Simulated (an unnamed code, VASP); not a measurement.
# One calculation of WSe3, two programs

The input INCAR:

```
SYSTEM = WSe3
PREC = Accurate
ENCUT = 600
EDIFF = 1E-6
ISMEAR = 0
SIGMA = 0.1
LREAL = .FALSE.
LASPH = .TRUE.
NELM = 80
ALGO = Normal
ISIF = 3
LWAVE = .FALSE.
LCHARG = .FALSE.
GGA = PE
IBRION = 2
NSW = 90
EDIFFG = -0.04
```

Contents of KPOINTS:

```
Automatic mesh
0
G
  6 2 2
  0 0 0
```

The input POSCAR:

```
WSe3
1.0
    3.2630256234      0.0000000000      0.0000000000
    0.0000000000      7.9138627972      0.0000000000
    0.0000000000      0.0000000000      7.6603842454
W Se
2 6
Direct
    0.5000000000      0.5000000000      0.5355717956
    0.0000000000      0.0000000000      0.4644282044
    0.0000000000      0.5000000000      0.7905794513
    0.5000000000      0.0000000000      0.2094205487
    0.0000000000      0.6821181363      0.3380513949
    0.5000000000      0.8178818637      0.6619486051
    0.0000000000      0.3178818637      0.3380513949
    0.5000000000      0.1821181363      0.6619486051
```

Input for the unnamed code:

```yaml
crystal:
  lattice:
    - [3.2630256234, 0.0, 0.0]
    - [0.0, 7.9138627972, 0.0]
    - [0.0, 0.0, 7.6603842454]
  atoms:
    - { symbol: W, position: [0.5, 0.5, 0.5355717956] }
    - { symbol: W, position: [0.0, 0.0, 0.4644282044] }
    - { symbol: Se, position: [0.0, 0.5, 0.7905794513] }
    - { symbol: Se, position: [0.5, 0.0, 0.2094205487] }
    - { symbol: Se, position: [0.0, 0.6821181363, 0.3380513949] }
    - { symbol: Se, position: [0.5, 0.8178818637, 0.6619486051] }
    - { symbol: Se, position: [0.0, 0.3178818637, 0.3380513949] }
    - { symbol: Se, position: [0.5, 0.1821181363, 0.6619486051] }
basis:
  ecutwfc: 420
kpoints:
  mp_grid: { grid: [6, 2, 2] }
hamiltonian:
  xc: pbe
scf:
  occupations: { method: gaussian, width: 0.1 }
  lower_state_search: "off"
output:
  forces: true
  stress: true
  eigenvalues: true
relax:
  adjacent_minimum: "off"
  f_tol: 0.04
  max_steps: 70
  cell: { stress_tol: 0.4 }
```

Change from the starting cell: species swapped into the InAu3 type (Pmmn, No. 59).

Alike in both runs: task relaxation of cell and atoms; functional PBE; k mesh 6 × 2 × 2; occupations gaussian, width 0.1 eV; no spin polarisation.

```csv
,VASP,unnamed code
version,VASP 6.6.1,unnamed code
potentials or method,"VASP PAW PBE potentials, release 64 (W_sv, Se)","scalar-relativistic, plane waves, PAW"
plane-wave cutoff (eV),600,420
valence electrons in the cell,64,124
```

```tsv
	VASP	unnamed code	unnamed code less VASP
gap on the k mesh at the Fermi level, each at its own relaxed structure (eV)	none	none	-
relaxed volume (Å³/atom)	24.99	25.90	+0.908
relaxed length of the cell vector where the two differ most in proportion (Å)	7.605	7.888	+0.2825
```

A gap of «none» marks a metal or a gap that the smearing closes. VASP's potentials hold 64 valence electrons a cell and the unnamed code's 124, so a difference there can come from the potentials and not from the codes.

The k mesh is coarse, so the values compare programs but aren't converged. Spin-orbit coupling is off throughout.

Run times:

- unnamed code: 95 s of wall time on 1 thread of an Arm Neoverse V2, started by `dft run input.yaml --threads 1 --pin off --max-ram 2560MiB --backend cpu --events-out ev --progress --plain --runs-dir out`.

Each time is that of a single run on a shared host, so it is rough. The unnamed code's time covers its whole relaxation, of 8 steps. The unnamed code was a development build. These times show the scale of the cost.
